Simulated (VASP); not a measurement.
# TaN (P6/mmm) in VASP: a series of runs

The runs below take TaN through relaxation of cell and atoms, single point, with PBE.

Everything below comes from runs of VASP 6.6.1. Logs are shortened: lines on timing, memory, paths and dates and some standing lists are left out, and cuts for length are marked.

## (1) The cell of the first run

Symmetry: P6/mmm, No. 191, hexagonal system. The conventional cell has a = 5.276 Å, b = 5.276 Å, c = 2.916 Å, α = 90.00°, β = 90.00°, γ = 120.00°. Ta (site symmetry 6/mmm) has 6 N at 2.64 Å and 14 Ta at 2.92 to 3.38 Å within 3.5 Å. Within 2.8 Å of Ta (site symmetry -6m2) lie 6 N at 2.11 Å. N (site symmetry mmm) has 6 Ta at 2.11 to 2.64 Å and 4 N at 2.64 Å within 2.8 Å.

## (2) Relaxation of cell and atoms, PBE

File INCAR:

```
ALGO = Normal ; EDIFF = 1E-7
EDIFFG = -0.04 ; ENCUT = 600
GGA = PE ; IBRION = 2
ISIF = 3 ; ISMEAR = 0
LASPH = True ; LCHARG = False
LREAL = False ; LWAVE = False
NELM = 60 ; NSW = 90
PREC = Accurate ; SIGMA = 0.1
```

File KPOINTS:

```
k-points
0
Gamma
  6 6 6
```

File POSCAR:

```
TaN
1.0
    5.2757024537      0.0000000000      0.0000000000
   -2.6378512269      4.5688923477      0.0000000000
    0.0000000000      0.0000000000      2.9159365632
Ta N
3 3
Direct
    0.0000000000      0.0000000000      0.0000000000
    0.3333333333      0.6666666667      0.5000000000
    0.6666666667      0.3333333333      0.5000000000
    0.5000000000      0.0000000000      0.0000000000
    0.5000000000      0.5000000000      0.0000000000
    0.0000000000      0.5000000000      0.0000000000
```

Potentials or basis: VASP PAW PBE potentials, release 64 (Ta_pv, N).

The run is started by

```console
$ cat potpaw_PBE.64/Ta_pv/POTCAR potpaw_PBE.64/N/POTCAR > POTCAR
$ mpirun -np 1 vasp_std > vasp.out
```

OUTCAR:

```text
EDIFF = 1E-7
   EDIFFG = -0.04
   ENCUT = 600
   GGA = PE
   IBRION = 2
   ISIF = 3
   ISMEAR = 0
   LASPH = True
   LREAL = False
   NELM = 60
   NSW = 90
   PREC = Accurate

 ion  position               nearest neighbor table
   1  0.000  0.000  0.000-   5 2.64   5 2.64   4 2.64   4 2.64   6 2.64   6 2.64   3 3.38   3 3.38
                             2 3.38   2 3.38   2 3.38   3 3.38   2 3.38   3 3.38   2 3.38   3 3.38
   2  0.333  0.667  0.500-   6 2.11   6 2.11   4 2.11   4 2.11   5 2.11   5 2.11   3 3.05   3 3.05
                             3 3.05   1 3.38   1 3.38   1 3.38   1 3.38   1 3.38   1 3.38
   3  0.667  0.333  0.500-   6 2.11   6 2.11   4 2.11   4 2.11   5 2.11   5 2.11   2 3.05   2 3.05
                             2 3.05   1 3.38   1 3.38   1 3.38   1 3.38   1 3.38   1 3.38
   4  0.500  0.000  0.000-   2 2.11   3 2.11   2 2.11   3 2.11   1 2.64   1 2.64
   5  0.500  0.500  0.000-   2 2.11   3 2.11   2 2.11   3 2.11   1 2.64   1 2.64
   6  0.000  0.500  0.000-   2 2.11   3 2.11   2 2.11   3 2.11   1 2.64   1 2.64

  LATTYP: Found a hexagonal cell.
 ALAT       =     5.2757024537
 C/A-ratio  =     0.5527105800

  Lattice vectors:

 A1 = (   5.2757024537,   0.0000000000,   0.0000000000)
 A2 = (  -2.6378512269,   4.5688923477,   0.0000000000)
 A3 = (   0.0000000000,   0.0000000000,   2.9159365632)

Analysis of symmetry for initial positions (statically):
=====================================================================
 Subroutine PRICEL returns:
 Original cell was already a primitive cell.

 Routine SETGRP: Setting up the symmetry group for a
 hexagonal supercell.

 Subroutine GETGRP returns: Found 24 space group operations
 (whereof 24 operations were pure point group operations)
 out of a pool of 24 trial point group operations.

The static configuration has the point symmetry D_6h.

Analysis of symmetry for dynamics (positions and initial velocities):
=====================================================================
 Subroutine PRICEL returns:
 Original cell was already a primitive cell.

 Routine SETGRP: Setting up the symmetry group for a
 hexagonal supercell.

 Subroutine GETGRP returns: Found 24 space group operations
 (whereof 24 operations were pure point group operations)
 out of a pool of 24 trial point group operations.

The dynamic configuration has the point symmetry D_6h.

 Subroutine INISYM returns: Found 24 space group operations
 (whereof 24 operations are pure point group operations),
 and found     1 'primitive' translations

----------------------------------------------------------------------------------------

                                     Primitive cell

  volume of cell :      70.2861

  direct lattice vectors                    reciprocal lattice vectors
     5.275702454  0.000000000  0.000000000     0.189548218  0.109435715  0.000000000
    -2.637851227  4.568892348  0.000000000     0.000000000  0.218871430  0.000000000
     0.000000000  0.000000000  2.915936563     0.000000000  0.000000000  0.342942989

  length of vectors
     5.275702454  5.275702454  2.915936563     0.218871430  0.218871430  0.342942989

  position of ions in fractional coordinates (direct lattice)
     0.000000000  0.000000000  0.000000000
     0.333333333  0.666666667  0.500000000
     0.666666667  0.333333333  0.500000000
     0.500000000  0.000000000  0.000000000
     0.500000000  0.500000000  0.000000000
     0.000000000  0.500000000  0.000000000

  ion indices of the primitive-cell ions
   primitive index   ion index
                 1           1
                 2           2
                 3           3
                 4           4
                 5           5
                 6           6

----------------------------------------------------------------------------------------

 KPOINTS: k-points

Automatic generation of k-mesh.
 Grid dimensions read from file:
 generate k-points for:    6    6    6

 Generating k-lattice:

  Cartesian coordinates                     Fractional coordinates (reciprocal lattice)
     0.031591370  0.018239286  0.000000000     0.166666667  0.000000000  0.000000000
     0.000000000  0.036478572  0.000000000     0.000000000  0.166666667  0.000000000
     0.000000000  0.000000000  0.057157165     0.000000000  0.000000000  0.166666667

  Length of vectors
     0.036478572  0.036478572  0.057157165

  Shift w.r.t. Gamma in fractional coordinates (k-lattice)
     0.000000000  0.000000000  0.000000000

 Subroutine IBZKPT returns following result:
 ===========================================

 Found     28 irreducible k-points:

 Following reciprocal coordinates:
            Coordinates               Weight
  0.000000  0.000000  0.000000      1.000000
  0.166667 -0.000000  0.000000      6.000000
  0.333333  0.000000  0.000000      6.000000
  0.500000 -0.000000  0.000000      3.000000
  0.166667  0.166667  0.000000      6.000000
  0.333333  0.166667  0.000000     12.000000
[... 16 lines left out ...]
  0.166667 -0.000000  0.500000      6.000000
  0.333333  0.000000  0.500000      6.000000
 [... further k-points ...]
   k-points           NKPTS =     28   k-points in BZ     NKDIM =     28   number of bands    NBANDS=     28
   number of dos      NEDOS =    301   number of ions     NIONS =      6
   total plane-waves  NPLWV =  42336
   dimension x,y,z NGX =    42 NGY =   42 NGZ =   24
   dimension x,y,z NGXF=    84 NGYF=   84 NGZF=   48
   ions per type =               3   3
   NGX,Y,Z   is equivalent  to a cutoff of  13.23, 13.23, 13.68 a.u.
   NGXF,Y,Z  is equivalent  to a cutoff of  26.47, 26.47, 27.37 a.u.
 SYSTEM =  unknown system
   PREC   = accura    normal or accurate (medium, high low for compatibility)
   ISTART =      0    job   : 0-new  1-cont  2-samecut
   ICHARG =      2    charge: 1-file 2-atom 10-const
   ISPIN  =      1    spin polarized calculation?
   LNONCOLLINEAR =      F non collinear calculations
   LSORBIT =      F    spin-orbit coupling
   LASPH  =      T    aspherical Exc in radial PAW
   ENCUT  =  600.0 eV  44.10 Ry    6.64 a.u.  10.54 10.54  5.82*2*pi/ulx,y,z
   NELM   =     60;   NELMIN=  2; NELMDL= -5     # of ELM steps
   EDIFF  = 0.1E-06   stopping-criterion for ELM
   LREAL  =      F    real-space projection
   EDIFFG = -.4E-01   stopping-criterion for IOM
   NSW    =     90    number of steps for IOM
   IBRION =      2    ionic relax: 0-MD 1-quasi-New 2-CG
   NFREE  =      1    steps in history (QN), initial steepest desc. (CG)
   ISIF   =      3    stress and relaxation
   ISYM   =      2    0-nonsym 1-usesym 2-fastsym
   POTIM  = 0.5000    time-step for ionic-motion
   TEBEG  =    0.0;   TEEND  =   0.0 temperature during run
   PSTRESS=    0.0 pullay stress
   NELECT =      48.0000    total number of electrons
   NUPDOWN=      -1.0000    fix difference up-down
   EMIN   =  10.00;   EMAX   =-10.00  energy-range for DOS
   EFERMI =   0.00;   METHOD = LEGACY
   ISMEAR =     0;   SIGMA  =   0.10  broadening in eV -4-tet -1-fermi 0-gaus
   EFERMI_NEDOS =   21; number of points for ismear=-14 and -15
   IALGO  =     38    algorithm
   IMIX   =      4    mixing-type and parameters
     AMIX     =   0.40;   BMIX     =  1.00
     AMIX_MAG =   1.60;   BMIX_MAG =  1.00
  volume/ion in A,a.u.               =      11.71        79.05
  Fermi-wavevector in a.u.,A,eV,Ry     =   1.441669  2.724359 28.278468  2.078409
  Thomas-Fermi vector in A             =   2.560275
   LORBIT       =      0    0 simple, 1 ext, 2 COOP (PROOUT), +10 PAW based schemes
   GGA     = PE    functional components
   LHFCALC =     F    Hartree Fock is set to
   AEXX    =    0.0000 exact exchange contribution
   IVDW    =     0    specifies the selected vdW correction
   LEPSILON=     F    determine dielectric tensor
   LRPA    =     F    only Hartree local field effects (RPA)
 conjugate gradient relaxation of ions
 non-spin polarized calculation
 Gauss-broadening in eV      SIGMA  =   0.10
  energy-cutoff  :      600.00
  volume of cell :       70.29
 maximum number of plane-waves:      2388
   NGX = 21   NGY = 21   NGZ = 11

--------------------------------------- Ionic step        1  -------------------------------------------

 number of electron      47.9999999 magnetization

 Free energy of the ion-electron system (eV)
  ---------------------------------------------------
  ext. energy  EPLUGINS =         0.00000000
  ---------------------------------------------------
  free energy    TOTEN  =       -64.77575070 eV

  energy without entropy =      -64.77230229  energy(sigma->0) =      -64.77402649

------------------------ aborting loop because EDIFF is reached ----------------------------------------

  FORCE on cell =-STRESS in cart. coord.  units (eV):
  Direction    XX          YY          ZZ          XY          YZ          ZX
  --------------------------------------------------------------------------------------
  -------------------------------------------------------------------------------------
  Total        0.1892247      0.1892247      0.3598169     -0.0000000      0.0000000     -0.0000000
  in kB        4.3133935      4.3133935      8.2020585     -0.0000000      0.0000000     -0.0000000
  external PRESSURE =       5.6096152 kB  Pullay stress =       0.0000000 kB
[... 65 lines left out ...]
  energy  without entropy=      -64.7711346385  energy(sigma->0) =      -64.77288106

--------------------------------------- Ionic step        3  -------------------------------------------

 number of electron      48.0000000 magnetization

 Free energy of the ion-electron system (eV)
  ---------------------------------------------------
  ext. energy  EPLUGINS =         0.00000000
  ---------------------------------------------------
  free energy    TOTEN  =       -64.77598342 eV

  energy without entropy =      -64.77252175  energy(sigma->0) =      -64.77425258

 E-fermi :   7.8201     XC(G=0): -12.8415

 val. band max:        7.6474472984   @ k =   0.5000  -0.0000   0.1667
 cond. band min:       7.8464993931   @ k =   0.1667  -0.0000   0.0000
 fundamental gap:      0.1990520948
 Fermi energy:         7.8200848352

 k-point     1 :       0.0000    0.0000    0.0000
  band No.  band energies     occupation
      1     -28.3946      2.00000
      2     -28.3946      2.00000
      3     -28.0549      2.00000
      4     -28.0549      2.00000
      5     -27.7979      2.00000
      6     -27.7454      2.00000
[... 733 lines left out ...]
     27      10.4756      0.00000
     28      10.5788      0.00000

 [... further k-points ...]

------------------------ aborting loop because EDIFF is reached ----------------------------------------

  FORCE on cell =-STRESS in cart. coord.  units (eV):
  Direction    XX          YY          ZZ          XY          YZ          ZX
  --------------------------------------------------------------------------------------
  -------------------------------------------------------------------------------------
  Total        0.0057876      0.0057876      0.0092948     -0.0000000      0.0000000      0.0000000
  in kB        0.1317001      0.1317001      0.2115096     -0.0000000      0.0000000      0.0000000
  external PRESSURE =       0.1583033 kB  Pullay stress =       0.0000000 kB
[... 21 lines left out ...]
  FREE ENERGIE OF THE ION-ELECTRON SYSTEM (eV)
  ---------------------------------------------------
  free  energy   TOTEN  =       -64.7759834189 eV

  energy  without entropy=      -64.7725217506  energy(sigma->0) =      -64.77425258

 reached required accuracy - stopping structural energy minimisation
```

It took 5.9 min on 1 thread of Intel Xeon 8259CL, shared host; peak memory 0.21 GiB.

Results:

* Free energy: -64.7760 eV
* Relaxed volume: 11.73 Å³/atom
* Relaxed cell: a = 5.278 Å, b = 5.278 Å, c = 2.918 Å, α = 90.00°, β = 90.00°, γ = 120.00°
* Space group after relaxing (to 0.1 Å): P6/mmm (No. 191)
* Energy gained by relaxing: 0.0 meV/atom
* Ionic steps: 3
* Pressure after relaxing: 0.0 GPa
* Band gap on the k mesh: zero (bands 24 and 25 overlap by 2.02 eV)

Step by step:
| step | energy change (eV) | largest force (eV/Å) | pressure (GPa) | volume (Å³) |
| --- | --- | --- | --- | --- |
| 1 | 0.0000 | 0.0000 | 0.56 | 70.29 |
| 2 | 0.0011 | 0.0000 | -1.31 | 70.70 |
| 3 | -0.0002 | 0.0000 | 0.02 | 70.41 |

Final structure:
```
Ta N
1.0
     5.27804    0.00000    0.00000
    -2.63902    4.57092    0.00000
     0.00000    0.00000    2.91840
Ta N
3 3
Direct
  0.00000 0.00000 0.00000
  0.33333 0.66667 0.50000
  0.66667 0.33333 0.50000
  0.50000 0.00000 0.00000
  0.50000 0.50000 0.00000
  0.00000 0.50000 0.00000
```

Caveat: spin-orbit coupling is left out, which moves the levels of the heavy elements.

(Part 1 of 2 ends here.)

The gap in the log of VASP goes by the Fermi energy; the results here count the filled bands.